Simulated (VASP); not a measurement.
Set up this calculation in VASP 6.6.1, as the native input.

| Item | Value |
| --- | --- |
| Task | single point |
| Functional | PBEsol |
| Potentials or basis | VASP PAW PBE potentials, release 64 (Be, Ge_d, O) |
| Cutoff | 600 eV |
| k mesh | 6 × 6 × 6 |
| Occupations | fermi-dirac, width 0.05 eV |
| Spin | no spin polarisation |
| Dipole correction | no |
| Further INCAR settings | ALGO = Normal; EDIFF = 1e-06; NBANDS = 33 |

The structure of BeGe2O3 lies in POSCAR:

```
BeGe2O3
1.0
    5.1734527865      0.4601360074      0.0094748449
   -2.1777793745      5.6545821373     -0.0068691697
    0.0022220462      0.0018952355      2.8424253265
Be Ge O
1 2 3
Direct
   -0.2309796600     -0.2372848008      0.4233408905
    0.2906094760      0.7562427776     -0.0755205504
    0.6499804128      0.1661795009     -0.0771144495
    0.8149695816      0.0307913777      0.4217736496
    0.0174716928      0.6695617997      0.4255969411
    0.4703429672      0.6208195768      0.4231115411
```

The input as run:

INCAR

```
  ALGO = Normal
  EDIFF = 1E-6
  ENCUT = 600
  GGA = PS
  GGA_COMPAT = False
  ISIF = 2
  ISMEAR = -1
  LASPH = True
  LCHARG = True
  LELF = True
  LREAL = False
  LVHAR = True
  LWAVE = False
  NBANDS = 33
  NELM = 120
  PREC = Accurate
  SIGMA = 0.05
```

KPOINTS

```
k-points
0
Gamma
  6 6 6
```

Potentials or basis: VASP PAW PBE potentials, release 64 (Be, Ge_d, O).

Launch:

```sh
$ cat potpaw_PBE.64/Be/POTCAR potpaw_PBE.64/Ge_d/POTCAR potpaw_PBE.64/O/POTCAR > POTCAR
$ mpirun -np 1 vasp_std > vasp.out
```

It gave:

```
Pressure               : 0.1 GPa
Largest force          : 0.047 eV/Å
Band gap on the k mesh : 1.41 eV (least direct gap 1.72 eV)
```

Caveat: the PAW data sets were made with another functional, which shifts forces and pressure a little.

It took 9.1 min on 1 thread of Intel Xeon 8259CL, with other jobs on the host, peak memory 0.44 GiB.
